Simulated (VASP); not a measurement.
# ZnS (Imm2) in VASP: single point with r2SCAN

Aim: the single point of ZnS with r2SCAN.

Everything below comes from runs of VASP 6.6.1. Logs are shortened: lines on timing, memory, paths and dates and some standing lists are left out, and cuts for length are marked.

## 1. The cell of the first run

The structure is orthorhombic, space group Imm2 (No. 44). The conventional cell has a = 3.736 Å, b = 4.050 Å, c = 5.728 Å, α = 90.00°, β = 90.00°, γ = 90.00°. Within 3.2 Å of Zn (site symmetry mm2) lie 4 S at 2.39 to 2.45 Å. Within 3.2 Å of S (site symmetry mm2) lie 4 Zn at 2.39 to 2.45 Å.

## 2. Single point, r2SCAN

Input file POSCAR:

```
ZnS
1.0
    4.0501042805      0.0000000000      0.0000000000
    0.0000000000      5.7277124269      0.0000000000
    0.0000000000      0.0000000000      3.7356579920
Zn S
2 2
Direct
    0.0000000000      0.0047199080      0.0000000000
    0.5000000000      0.5047199080      0.5000000000
    0.5000000000      0.2452800920      0.0000000000
    0.0000000000      0.7452800920      0.5000000000
```

Input file INCAR.step1:

```
  PREC = Accurate
  ENCUT = 550
  ISMEAR = 0
  SIGMA = 0.02
  LREAL = False
  LASPH = True
  NELM = 120
  NBANDS = 26
  GGA = PE
  ALGO = Normal
  EDIFF = 1E-5
  LWAVE = True
  LCHARG = False
  GGA_COMPAT = False
```

Input file INCAR.step2:

```
  PREC = Accurate
  ENCUT = 550
  EDIFF = 1E-6
  ISMEAR = 0
  SIGMA = 0.02
  LREAL = False
  LASPH = True
  NELM = 120
  ALGO = Normal
  ISIF = 2
  LWAVE = False
  LCHARG = False
  METAGGA = R2SCAN
  LMIXTAU = True
  NBANDS = 26
  ISTART = 1
  GGA_COMPAT = False
```

Input file KPOINTS:

```
Automatic mesh
0
Gamma
  8 6 8
```

Potentials or basis: VASP PAW PBE potentials, release 64 (Zn, S).

Started as:

```console
cat potpaw_PBE.64/Zn/POTCAR potpaw_PBE.64/S/POTCAR > POTCAR
cp INCAR.step1 INCAR
mpirun -np 1 vasp_std > vasp.out
cp INCAR.step2 INCAR
mpirun -np 1 vasp_std > vasp.out
```

OUTCAR:

```text
PREC = Accurate
   ENCUT = 550
   EDIFF = 1E-6
   ISMEAR = 0
   LREAL = False
   LASPH = True
   NELM = 120
   ISIF = 2
   METAGGA = R2SCAN
   ISTART = 1

 ion  position               nearest neighbor table
   1  0.000  0.005  0.000-   4 2.39   4 2.39   3 2.45   3 2.45
   2  0.500  0.505  0.500-   3 2.39   3 2.39   4 2.45   4 2.45
   3  0.500  0.245  0.000-   2 2.39   2 2.39   1 2.45   1 2.45
   4  0.000  0.745  0.500-   1 2.39   1 2.39   2 2.45   2 2.45

  LATTYP: Found a simple orthorhombic cell.
 ALAT       =     3.7356579920
 B/A-ratio  =     1.0841742711
 C/A-ratio  =     1.5332539647

  Lattice vectors:

 A1 = (   0.0000000000,   0.0000000000,   3.7356579920)
 A2 = (   4.0501042805,   0.0000000000,   0.0000000000)
 A3 = (   0.0000000000,   5.7277124269,   0.0000000000)

Analysis of symmetry for initial positions (statically):
=====================================================================
 Subroutine PRICEL returns following result:

  LATTYP: Found a body centered orthorhombic cell.
 ALAT       =     3.7356579920
 B/A-ratio  =     1.0841742711
 C/A-ratio  =     1.5332539647

  Lattice vectors:

 A1 = (  -2.0250521402,  -2.8638562135,  -1.8678289960)
 A2 = (   2.0250521402,  -2.8638562135,   1.8678289960)
 A3 = (  -2.0250521402,   2.8638562135,   1.8678289960)

   2 primitive cells build up your supercell.

 Routine SETGRP: Setting up the symmetry group for a
 simple orthorhombic supercell.

 Subroutine GETGRP returns: Found  4 space group operations
 (whereof  4 operations were pure point group operations)
 out of a pool of  8 trial point group operations.

The static configuration has the point symmetry C_2v.

Analysis of symmetry for dynamics (positions and initial velocities):
=====================================================================
 Subroutine PRICEL returns following result:

  LATTYP: Found a body centered orthorhombic cell.
 ALAT       =     3.7356579920
 B/A-ratio  =     1.0841742711
 C/A-ratio  =     1.5332539647

  Lattice vectors:

 A1 = (  -2.0250521402,  -2.8638562135,  -1.8678289960)
 A2 = (   2.0250521402,  -2.8638562135,   1.8678289960)
 A3 = (  -2.0250521402,   2.8638562135,   1.8678289960)

   2 primitive cells build up your supercell.

 Routine SETGRP: Setting up the symmetry group for a
 simple orthorhombic supercell.

 Subroutine GETGRP returns: Found  4 space group operations
 (whereof  4 operations were pure point group operations)
 out of a pool of  8 trial point group operations.

The dynamic configuration has the point symmetry C_2v.

 Subroutine INISYM returns: Found  4 space group operations
 (whereof  4 operations are pure point group operations),
 and found     2 'primitive' translations

----------------------------------------------------------------------------------------

                                     Primitive cell

  volume of cell :      43.3296

  direct lattice vectors                    reciprocal lattice vectors
    -2.025052140 -2.863856213 -1.867828996    -0.246907223 -0.174589771  0.000000000
     2.025052140 -2.863856213  1.867828996    -0.000000000 -0.174589771  0.267690458
    -2.025052140  2.863856213  1.867828996    -0.246907223  0.000000000  0.267690458

  length of vectors
     3.973826083  3.973826083  3.973826083     0.302398354  0.319593131  0.364172155

  position of ions in fractional coordinates (direct lattice)
     0.995280092  0.995280092  0.000000000
     0.254719908  0.754719908  0.500000000

  ion indices of the primitive-cell ions
   primitive index   ion index
                 1           1
                 2           3

----------------------------------------------------------------------------------------

 KPOINTS: Automatic mesh

Automatic generation of k-mesh.
 Grid dimensions read from file:
 generate k-points for:    8    6    8

 Generating k-lattice:

  Cartesian coordinates                     Fractional coordinates (reciprocal lattice)
     0.030863403  0.000000000  0.000000000     0.125000000  0.000000000  0.000000000
     0.000000000  0.029098295  0.000000000     0.000000000  0.166666667  0.000000000
     0.000000000  0.000000000  0.033461307     0.000000000  0.000000000  0.125000000

  Length of vectors
     0.030863403  0.029098295  0.033461307

  Shift w.r.t. Gamma in fractional coordinates (k-lattice)
     0.000000000  0.000000000  0.000000000

 Subroutine IBZKPT returns following result:
 ===========================================

 Found    100 irreducible k-points:

 Following reciprocal coordinates:
            Coordinates               Weight
  0.000000  0.000000  0.000000      1.000000
  0.125000  0.000000  0.000000      2.000000
  0.250000  0.000000  0.000000      2.000000
  0.375000  0.000000  0.000000      2.000000
  0.500000  0.000000  0.000000      1.000000
  0.000000  0.166667  0.000000      2.000000
[... 16 lines left out ...]
  0.250000  0.000000  0.125000      4.000000
  0.375000  0.000000  0.125000      4.000000
 [... further k-points ...]
   k-points           NKPTS =    100   k-points in BZ     NKDIM =    100   number of bands    NBANDS=     26
   number of dos      NEDOS =    301   number of ions     NIONS =      4
   total plane-waves  NPLWV =  46080
   dimension x,y,z NGX =    32 NGY =   48 NGZ =   30
   dimension x,y,z NGXF=    64 NGYF=   96 NGZF=   60
   ions per type =               2   2
   NGX,Y,Z   is equivalent  to a cutoff of  13.14, 13.93, 13.35 a.u.
   NGXF,Y,Z  is equivalent  to a cutoff of  26.27, 27.86, 26.70 a.u.
 SYSTEM =  unknown system
   PREC   = accura    normal or accurate (medium, high low for compatibility)
   ISTART =      1    job   : 0-new  1-cont  2-samecut
   ICHARG =      0    charge: 1-file 2-atom 10-const
   ISPIN  =      1    spin polarized calculation?
   LNONCOLLINEAR =      F non collinear calculations
   LSORBIT =      F    spin-orbit coupling
   LASPH  =      T    aspherical Exc in radial PAW
   ENCUT  =  550.0 eV  40.42 Ry    6.36 a.u.   7.74 10.95  7.14*2*pi/ulx,y,z
   NELM   =    120;   NELMIN=  2; NELMDL=  0     # of ELM steps
   EDIFF  = 0.1E-05   stopping-criterion for ELM
   LREAL  =      F    real-space projection
   EDIFFG = 0.1E-04   stopping-criterion for IOM
   NSW    =      0    number of steps for IOM
   IBRION =     -1    ionic relax: 0-MD 1-quasi-New 2-CG
   NFREE  =      0    steps in history (QN), initial steepest desc. (CG)
   ISIF   =      2    stress and relaxation
   ISYM   =      2    0-nonsym 1-usesym 2-fastsym
   POTIM  = 0.5000    time-step for ionic-motion
   TEBEG  =    0.0;   TEEND  =   0.0 temperature during run
   PSTRESS=    0.0 pullay stress
   NELECT =      36.0000    total number of electrons
   NUPDOWN=      -1.0000    fix difference up-down
   EMIN   =  10.00;   EMAX   =-10.00  energy-range for DOS
   EFERMI =   0.00;   METHOD = LEGACY
   ISMEAR =     0;   SIGMA  =   0.02  broadening in eV -4-tet -1-fermi 0-gaus
   EFERMI_NEDOS =   21; number of points for ismear=-14 and -15
   IALGO  =     38    algorithm
   IMIX   =      4    mixing-type and parameters
     AMIX     =   0.40;   BMIX     =  1.00
     AMIX_MAG =   1.60;   BMIX_MAG =  1.00
  volume/ion in A,a.u.               =      21.66       146.20
  Fermi-wavevector in a.u.,A,eV,Ry     =   1.221530  2.308357 20.301738  1.492136
  Thomas-Fermi vector in A             =   2.356709
   LORBIT       =      0    0 simple, 1 ext, 2 COOP (PROOUT), +10 PAW based schemes
   METAGGA = R2SCAN    functional components
   LHFCALC =     F    Hartree Fock is set to
   AEXX    =    0.0000 exact exchange contribution
   IVDW    =     0    specifies the selected vdW correction
   LEPSILON=     F    determine dielectric tensor
   LRPA    =     F    only Hartree local field effects (RPA)
 non-spin polarized calculation
 Gauss-broadening in eV      SIGMA  =   0.02
  energy-cutoff  :      550.00
  volume of cell :       86.66
 maximum number of plane-waves:      2560
 NGX is ok and might be reduce to    32

 number of electron      36.0000030 magnetization

 Free energy of the ion-electron system (eV)
  ---------------------------------------------------
  ext. energy  EPLUGINS =         0.00000000
  ---------------------------------------------------
  free energy    TOTEN  =       -37.45248542 eV

  energy without entropy =      -37.45248542  energy(sigma->0) =      -37.45248542

 E-fermi :   1.3858     XC(G=0):  -9.8212

 val. band max:        1.2650117165   @ k =   0.0000   0.0000   0.0000
 cond. band min:       3.1641333440   @ k =   0.0000   0.0000   0.0000
 fundamental gap:      1.8991216274
 Fermi energy:         1.3857628827

 k-point     1 :       0.0000    0.0000    0.0000
  band No.  band energies     occupation
      1     -12.0364      2.00000
      2     -11.0430      2.00000
      3      -5.1949      2.00000
      4      -5.1773      2.00000
      5      -5.1590      2.00000
      6      -5.1067      2.00000
[... 18 lines left out ...]
     25      11.7751      0.00000
     26      12.7264      0.00000

 k-point     2 :       0.1250    0.0000    0.0000
  band No.  band energies     occupation
      1     -11.9750      2.00000
      2     -11.0479      2.00000
      3      -5.1809      2.00000
      4      -5.1715      2.00000
      5      -5.1503      2.00000
      6      -5.0869      2.00000
[... 18 lines left out ...]
     25      11.3168      0.00000
     26      12.6460      0.00000

 k-point     3 :       0.2500    0.0000    0.0000
  band No.  band energies     occupation
      1     -11.8057      2.00000
      2     -11.0780      2.00000
      3      -5.1446      2.00000
      4      -5.1422      2.00000
      5      -5.1257      2.00000
      6      -5.0621      2.00000
[... 572 lines left out ...]
 k-point    23 :       0.2500    0.0000    0.1250
  band No.  band energies     occupation
      1     -11.7330      2.00000
      2     -11.0508      2.00000
      3      -5.1651      2.00000
      4      -5.1209      2.00000
      5      -5.0942      2.00000
      6      -5.0513      2.00000
[... 18 lines left out ...]
     25       9.9311      0.00000
     26      10.4172      0.00000

 k-point    24 :       0.3750    0.0000    0.1250
  band No.  band energies     occupation
      1     -11.5085      2.00000
      2     -11.1294      2.00000
      3      -5.1187      2.00000
      4      -5.0749      2.00000
      5      -5.0524      2.00000
      6      -5.0260      2.00000
[... 18 lines left out ...]
     25       9.9170      0.00000
     26      10.9146      0.00000

 [... further k-points ...]

------------------------ aborting loop because EDIFF is reached ----------------------------------------

  FORCE on cell =-STRESS in cart. coord.  units (eV):
  Direction    XX          YY          ZZ          XY          YZ          ZX
  --------------------------------------------------------------------------------------
  -------------------------------------------------------------------------------------
  Total       -4.9758704     -4.1984129     -1.0333447      0.0000000      0.0000000      0.0000000
  in kB      -91.9951907    -77.6213542    -19.1047471      0.0000000      0.0000000      0.0000000
  external PRESSURE =     -62.9070973 kB  Pullay stress =       0.0000000 kB

 VOLUME and BASIS-vectors are now :
 -----------------------------------------------------------------------------
  energy-cutoff  :      550.00
  volume of cell :       86.66
      direct lattice vectors                 reciprocal lattice vectors
     4.050104281  0.000000000  0.000000000     0.246907223  0.000000000  0.000000000
     0.000000000  5.727712427  0.000000000     0.000000000  0.174589771  0.000000000
     0.000000000  0.000000000  3.735657992     0.000000000  0.000000000  0.267690458

 POSITION                                       TOTAL-FORCE (eV/Angst)
 -----------------------------------------------------------------------------------
      0.00000      0.02703      0.00000        -0.000000     -0.024284      0.000000
      2.02505      2.89089      1.86783         0.000000     -0.024284      0.000000
      2.02505      1.40489      0.00000        -0.000000      0.024284     -0.000000
      0.00000      4.26875      1.86783        -0.000000      0.024284     -0.000000
 -----------------------------------------------------------------------------------
    total drift:                                0.000000     -0.012315      0.000005

  FREE ENERGIE OF THE ION-ELECTRON SYSTEM (eV)
  ---------------------------------------------------
  free  energy   TOTEN  =       -37.4524854193 eV

  energy  without entropy=      -37.4524854193  energy(sigma->0) =      -37.45248542
```

Wall time 21 min (1 thread of AMD EPYC 9755, shared host); peak memory 0.32 GiB.

What came out:

| Quantity | Value |
| --- | --- |
| Free energy | -37.4525 eV |
| Pressure | -6.3 GPa |
| Largest force | 0.024 eV/Å |
| Band gap on the k mesh | 1.90 eV |

Forces on the atoms (eV/Å):
```
Zn   0.000 -0.024  0.000
Zn   0.000 -0.024  0.000
S    0.000  0.024  0.000
S    0.000  0.024  0.000
```

Caveat: the stress differs along the axes, from -9 to -2 GPa; the PAW data sets were made with another functional, which shifts forces and pressure a little.
